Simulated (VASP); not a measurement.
Input of a VASP 6.6.1 run:

INCAR

```
ALGO = Normal
EDIFF = 1E-6
ENCUT = 520
GGA = PE
ISIF = 2
ISMEAR = 0
ISPIN = 2
LASPH = T
LCHARG = F
LMAXMIX = 4
LORBIT = 11
LREAL = F
LWAVE = F
MAGMOM = 0 1 0 0 0 0 0 0 0 0 0 0 0 0
NBANDS = 54
NELM = 150
PREC = Accurate
SIGMA = 0.1
```

File KPOINTS:

```
k-points
0
Gamma
  4 4 4
```

File POSCAR:

```
IrPdC6N6
1.0
    0.0000000000      5.1155000000      5.1155000000
    5.1155000000      0.0000000000      5.1155000000
    5.1155000000      5.1155000000      0.0000000000
Pd Ir C N
1 1 6 6
Direct
    0.0000000000      0.0000000000      0.0000000000
    0.5000000000      0.5000000000      0.5000000000
    0.8105757000      0.1894243000      0.1894243000
    0.1894243000      0.8105757000      0.1894243000
    0.1894243000      0.1894243000      0.8105757000
    0.1894243000      0.8105757000      0.8105757000
    0.8105757000      0.1894243000      0.8105757000
    0.8105757000      0.8105757000      0.1894243000
    0.6962173800      0.3037826200      0.3037826200
    0.3037826200      0.6962173800      0.3037826200
    0.3037826200      0.3037826200      0.6962173800
    0.3037826200      0.6962173800      0.6962173800
    0.6962173800      0.3037826200      0.6962173800
    0.6962173800      0.6962173800      0.3037826200
```

Potentials or basis: VASP PAW PBE potentials, release 64 (Pd, Ir, C, N).

Launch:

```bash
$ cat potpaw_PBE.64/Pd/POTCAR potpaw_PBE.64/Ir/POTCAR potpaw_PBE.64/C/POTCAR potpaw_PBE.64/N/POTCAR > POTCAR
$ mpirun -np 1 vasp_std > vasp.out
```

Problem. Predict the net moment.

Solution. 0.00 μB per cell.

Problem. What does it give for the largest force?

Solution. 2.809 eV/Å.

Forces in eV/Å, atoms in the order of the input:
```
Pd   0.000  0.000  0.000
Ir   0.000  0.000  0.000
C    2.809  0.000  0.000
C    0.000  2.809  0.000
C    0.000  0.000  2.809
C   -2.809  0.000  0.000
C    0.000 -2.809  0.000
C    0.000  0.000 -2.809
N   -0.341  0.000  0.000
N    0.000 -0.341  0.000
N    0.000  0.000 -0.341
N    0.341  0.000  0.000
N    0.000  0.341  0.000
N    0.000  0.000  0.341
```

Caveat: forces of over 1 eV/Å act on the atoms, so gaps and moduli don't describe the material at rest.

Run time: the PBE single point behind this (14 atoms in its input) took 4.8 min on one MPI rank of Intel Xeon Platinum 8488C (Sapphire Rapids). The host was shared, so the time is rough.
